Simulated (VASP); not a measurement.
A run of VASP 6.6.1 is set up as follows.

INCAR

```
SYSTEM = SrIBr
  ALGO = Normal
  DIPOL = 0.5 0.5 0.500
  EDIFF = 1E-6
  ENCUT = 400
  GGA = PE
  GGA_COMPAT = .False.
  IDIPOL = 3
  ISIF = 2
  ISMEAR = 0
  IVDW = 12
  LASPH = .True.
  LCHARG = .True.
  LDIPOL = .True.
  LELF = .True.
  LREAL = .False.
  LVACPOTAV = .True.
  LVHAR = .True.
  LWAVE = .False.
  NBANDS = 19
  NELM = 120
  NELMDL = -8
  PREC = Accurate
  SIGMA = 0.02
```

The input KPOINTS:

```
k-points
0
Gamma
  6 6 1
  0 0 0
```

File POSCAR:

```
SrIBr
1.0
    4.8516530606      0.0000000000      0.0000000000
   -2.4258265303      4.0015760008      0.0000000000
    0.0000000000      0.0000000000     32.0000000000
Sr Br I
1 1 1
Direct
    0.0001084109      0.0002168217      0.5038747238
    0.3376712845      0.6753425690      0.5494499256
    0.6622203046      0.3244406093      0.4466753506
```

Potentials or basis: VASP PAW PBE potentials, release 64 (Sr_sv, Br, I).

The run is started by

```bash
$ cat potpaw_PBE.64/Sr_sv/POTCAR potpaw_PBE.64/Br/POTCAR potpaw_PBE.64/I/POTCAR > POTCAR
$ mpirun -np 1 vasp_std > vasp.out
```

Task: Estimate the dispersion energy per atom.

Result: -0.161 eV.

Task: What does it give for the ionisation potential of the upper face?

Result: 6.64 eV.

Task: Predict the band gap on the k mesh.

Result: 4.40 eV.

Forces on the atoms (eV/Å):
```
Sr   0.000 -0.001  0.001
Br   0.000  0.010  0.017
I    0.000 -0.008 -0.017
```

Caveat: the cell differs from its parent crystal (strain along x +0.050, then relaxed in part); spin-orbit coupling is left out, which moves the levels of the heavy elements.

The PBE+D3(BJ) single point behind this (3 atoms in its input) took 5.3 min on one MPI rank of Intel Xeon 8481C. The host was shared with other jobs, which can slow a run.
